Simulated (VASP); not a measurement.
The system is FeO.

```xyz
2
Lattice="-1.6021 1.6021 2.0834 1.6021 -1.6021 2.0834 1.6021 1.6021 -2.0834" Properties=species:S:1:pos:R:3 pbc="T T T"
Fe    0.0000    0.0000    0.0000
O     0.0000    0.0000    2.0834
```

Base run:

- Program: VASP 6.6.1
- Functional: PBEsol
- Potentials or basis: VASP PAW PBE potentials, release 64 (Fe, O)
- Cutoff: 520 eV
- k mesh: 12 × 12 × 12
- Occupations: fermi-dirac, width 0.05 eV
- Spin: no spin polarisation

Its results: band gap on the k mesh zero (bands 7 and 8 overlap by 0.90 eV); pressure -36.7 GPa.

Problem. The run is repeated on the same cell with these changes: functional from PBEsol to PBE. What comes out?

Solution. Band gap on the k mesh zero (bands 7 and 8 overlap by 0.88 eV); pressure -29.4 GPa.

PBE binds less tightly than PBEsol, so the same cell stands under more pressure.

Caveats: the cell stands under tension; the run has no spin polarisation; semilocal functionals often make such compounds metallic where correlation or magnetic order opens a gap, which also shifts bond lengths; the PAW data sets were made with another functional, which shifts forces and pressure a little (at least some runs).

Wall times with 2 atoms in the input: PBEsol single point, 20 s on one MPI rank of Intel Xeon 6975P-C (Granite Rapids); PBE single point, 78 s on one MPI rank of Intel Xeon 8259CL. Launch command: `mpirun -np 1 vasp_std > vasp.out`. The times give a sense of scale, and aren't a controlled comparison. The hosts were shared with other jobs.
